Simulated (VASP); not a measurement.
# Co (P6_3/mmc) in VASP: single point with PBEsol

Aim: the single point of Co with PBEsol.

All numbers are computed with VASP 6.6.1; they aren't measurements. Logs are shortened: lines on timing, memory, paths and dates and some standing lists are left out, and cuts for length are marked.

## 1. The cell of the first run

It takes space group P6_3/mmc (No. 194, hexagonal). The conventional cell has a = 2.468 Å, b = 2.468 Å, c = 8.052 Å, α = 90.00°, β = 90.00°, γ = 120.00°. Co (site symmetry -3m) has 12 Co at 2.47 Å within 3.3 Å. Within 3.3 Å of Co (site symmetry -6m2) lie 12 Co at 2.47 Å.

## 2. Single point, PBEsol, collinear spin, ferromagnetic start

Input file INCAR:

```
PREC     = Accurate       # precision mode
ENCUT    = 690            # plane-wave cutoff, eV
EDIFF    = 1E-6           # SCF threshold, eV
ISMEAR   = 0              # smearing method
SIGMA    = 0.1            # smearing width, eV
LREAL    = False          # projectors in reciprocal space
LASPH    = True           # aspherical terms in the spheres
NELM     = 200            # most SCF steps
ALGO     = Normal         # electronic algorithm
ISIF     = 2              # what is computed and relaxed
LWAVE    = False          # write WAVECAR
LCHARG   = True           # write CHGCAR
ISPIN    = 2              # spin polarisation
MAGMOM   = 3 3 3 3        # initial moments
LORBIT   = 11             # projections on sites
LMAXMIX  = 4              # l up to which the mixer works
GGA      = PS             # functional
LELF     = True           # ELF
LVHAR    = True         
NBANDS   = 46             # bands
GGA_COMPAT= False
```

Input file KPOINTS:

```
regular mesh
0
Gamma
  12 12 2
```

Input file POSCAR:

```
Co
1.0
    2.4683240452      0.0000000000      0.0000000000
   -1.2341620226      2.1376313279      0.0000000000
    0.0000000000      0.0000000000      8.0515642481
Co
4
Direct
    0.0000000000      0.0000000000      0.0000000000
    0.3333333333      0.6666666667      0.2500000000
    0.0000000000      0.0000000000      0.5000000000
    0.6666666667      0.3333333333      0.7500000000
```

Potentials or basis: VASP PAW PBE potentials, release 64 (Co_sv).

Launch:

```console
> cat potpaw_PBE.64/Co_sv/POTCAR > POTCAR
> mpirun -np 1 vasp_std > vasp.out
```

OUTCAR:

```text
PREC = Accurate
   ENCUT = 690
   EDIFF = 1E-6
   ISMEAR = 0
   LREAL = False
   LASPH = True
   NELM = 200
   ISIF = 2
   ISPIN = 2
   LORBIT = 11
   GGA = PS

 ion  position               nearest neighbor table
   1  0.000  0.000  0.000-   2 2.47   4 2.47   2 2.47   4 2.47   4 2.47   2 2.47
   2  0.333  0.667  0.250-   1 2.47   3 2.47   1 2.47   3 2.47   1 2.47   3 2.47
   3  0.000  0.000  0.500-   2 2.47   4 2.47   2 2.47   4 2.47   4 2.47   2 2.47
   4  0.667  0.333  0.750-   1 2.47   3 2.47   1 2.47   3 2.47   1 2.47   3 2.47

  LATTYP: Found a hexagonal cell.
 ALAT       =     2.4683240452
 C/A-ratio  =     3.2619559266

  Lattice vectors:

 A1 = (   2.4683240452,   0.0000000000,   0.0000000000)
 A2 = (  -1.2341620226,   2.1376313279,   0.0000000000)
 A3 = (   0.0000000000,   0.0000000000,   8.0515642481)

Analysis of symmetry for initial positions (statically):
=====================================================================
 Subroutine PRICEL returns:
 Original cell was already a primitive cell.

 Routine SETGRP: Setting up the symmetry group for a
 hexagonal supercell.

 Subroutine GETGRP returns: Found 24 space group operations
 (whereof 12 operations were pure point group operations)
 out of a pool of 24 trial point group operations.

The static configuration has the point symmetry D_3d.
 The point group associated with its full space group is D_6h.

Analysis of symmetry for dynamics (positions and initial velocities):
=====================================================================
 Subroutine PRICEL returns:
 Original cell was already a primitive cell.

 Routine SETGRP: Setting up the symmetry group for a
 hexagonal supercell.

 Subroutine GETGRP returns: Found 24 space group operations
 (whereof 12 operations were pure point group operations)
 out of a pool of 24 trial point group operations.

The dynamic configuration has the point symmetry D_3d.
 The point group associated with its full space group is D_6h.

Analysis of structural, dynamic, and magnetic symmetry:
=====================================================================
 Subroutine PRICEL returns:
 Original cell was already a primitive cell.

 Routine SETGRP: Setting up the symmetry group for a
 hexagonal supercell.

 Subroutine GETGRP returns: Found 24 space group operations
 (whereof 12 operations were pure point group operations)
 out of a pool of 24 trial point group operations.

[... 132 lines left out ...]
   AEXX    =    0.0000 exact exchange contribution
   IVDW    =     0    specifies the selected vdW correction
   LEPSILON=     F    determine dielectric tensor
   LRPA    =     F    only Hartree local field effects (RPA)
 spin polarized calculation
 Gauss-broadening in eV      SIGMA  =   0.10
  energy-cutoff  :      690.00
  volume of cell :       42.48
 maximum number of plane-waves:      1768
 NGX is ok and might be reduce to    24
   NGX = 11   NGY = 11   NGZ = 35

 number of electron      68.0000000 magnetization      12.0000000

 number of electron      68.0000063 magnetization       6.7488939

 Free energy of the ion-electron system (eV)
  ---------------------------------------------------
  ext. energy  EPLUGINS =         0.00000000
  ---------------------------------------------------
  free energy    TOTEN  =       -31.21349348 eV

  energy without entropy =      -31.19254431  energy(sigma->0) =      -31.20301890

 E-fermi :  12.2255     XC(G=0): -14.2367

 val. band max:       12.2081486742   @ k =   0.4167   0.0833   0.0000
 cond. band min:      12.2311689641   @ k =   0.1667   0.0833   0.0000
 fundamental gap:      0.0230202899
 Fermi energy:        12.2254969786

 spin component 1

 k-point     1 :       0.0000    0.0000    0.0000
  band No.  band energies     occupation
      1     -83.6669      1.00000
      2     -83.6506      1.00000
      3     -83.6104      1.00000
      4     -83.5940      1.00000
      5     -47.2077      1.00000
      6     -47.0711      1.00000
[... 1165 lines left out ...]
     45      26.4170      0.00000
     46      26.4170      0.00000

 [... further k-points ...]

 spin component 2

 k-point     1 :       0.0000    0.0000    0.0000
  band No.  band energies     occupation
      1     -81.5508      1.00000
      2     -81.5262      1.00000
      3     -81.5077      1.00000
      4     -81.4829      1.00000
      5     -45.1606      1.00000
      6     -44.9892      1.00000
[... 1165 lines left out ...]
     45      26.9920      0.00000
     46      26.9920      0.00000

 [... further k-points ...]

------------------------ aborting loop because EDIFF is reached ----------------------------------------

  FORCE on cell =-STRESS in cart. coord.  units (eV):
  Direction    XX          YY          ZZ          XY          YZ          ZX
  --------------------------------------------------------------------------------------
  -------------------------------------------------------------------------------------
  Total       -0.9694647     -0.9694647     -1.7396763      0.0000000      0.0000000      0.0000000
  in kB      -36.5617806    -36.5617806    -65.6090550      0.0000000      0.0000000      0.0000000
  external PRESSURE =     -46.2442054 kB  Pullay stress =       0.0000000 kB

 VOLUME and BASIS-vectors are now :
 -----------------------------------------------------------------------------
  energy-cutoff  :      690.00
  volume of cell :       42.48
      direct lattice vectors                 reciprocal lattice vectors
     2.468324045  0.000000000  0.000000000     0.405133192  0.233903758  0.000000000
    -1.234162023  2.137631328  0.000000000     0.000000000  0.467807515  0.000000000
     0.000000000  0.000000000  8.051564248     0.000000000  0.000000000  0.124199468

 POSITION                                       TOTAL-FORCE (eV/Angst)
 -----------------------------------------------------------------------------------
      0.00000      0.00000      0.00000         0.000000      0.000000      0.000000
     -0.00000      1.42509      2.01289         0.000000      0.000000      0.000000
      0.00000      0.00000      4.02578         0.000000      0.000000      0.000000
      1.23416      0.71254      6.03867        -0.000000      0.000000     -0.000000
 -----------------------------------------------------------------------------------
    total drift:                               -0.000000      0.000000      0.000000

  FREE ENERGIE OF THE ION-ELECTRON SYSTEM (eV)
  ---------------------------------------------------
  free  energy   TOTEN  =       -31.2134934794 eV

  energy  without entropy=      -31.1925443116  energy(sigma->0) =      -31.20301890

 total charge

# of ion       s       p       d       tot
------------------------------------------
    1        2.254   6.127   6.689  15.069
    2        2.254   6.128   6.682  15.063
    3        2.254   6.127   6.689  15.069
    4        2.254   6.128   6.682  15.063
--------------------------------------------------
tot          9.015  24.509  26.741  60.265

 magnetization (x)

# of ion       s       p       d       tot
------------------------------------------
    1       -0.003  -0.011   1.743   1.729
    2       -0.003  -0.012   1.760   1.746
    3       -0.003  -0.011   1.743   1.729
    4       -0.003  -0.012   1.760   1.746
--------------------------------------------------
tot         -0.011  -0.046   7.006   6.948
```

stdout:

```text
POSCAR found type information on POSCAR Co
 POSCAR found :  1 types and       4 ions
 scaLAPACK will be used
 -----------------------------------------------------------------------------
|                                                                             |
|                                                                             |
|     You enforced a specific xc type in the INCAR file but a different       |
|     I HOPE YOU KNOW WHAT YOU ARE DOING!                                     |
|                                                                             |
 -----------------------------------------------------------------------------

 LDA part: xc-table for (Slater+PW92), standard interpolation
 POSCAR, INCAR and KPOINTS ok, starting setup
 FFT: planning ... GRIDC
 FFT: planning ... GRID_SOFT
 FFT: planning ... GRID
 WAVECAR not read
 entering main loop
```

Run time: 5.8 min. Hardware: 1 thread of AMD EPYC 7R13 (Zen 3), shared host; peak memory 0.27 GiB.

Results:

* Free energy: -31.2135 eV
* Pressure: -4.6 GPa
* Net moment: 6.75 μB per cell
* Site moments: Co +1.73, +1.75 (each value once) μB
* Valence electrons inside the program's atomic spheres: Co 15.07, 15.06 (each value once)

Caveat: the k points lie up to 0.39 Å⁻¹ apart; the PAW data sets were made with another functional, which shifts forces and pressure a little.
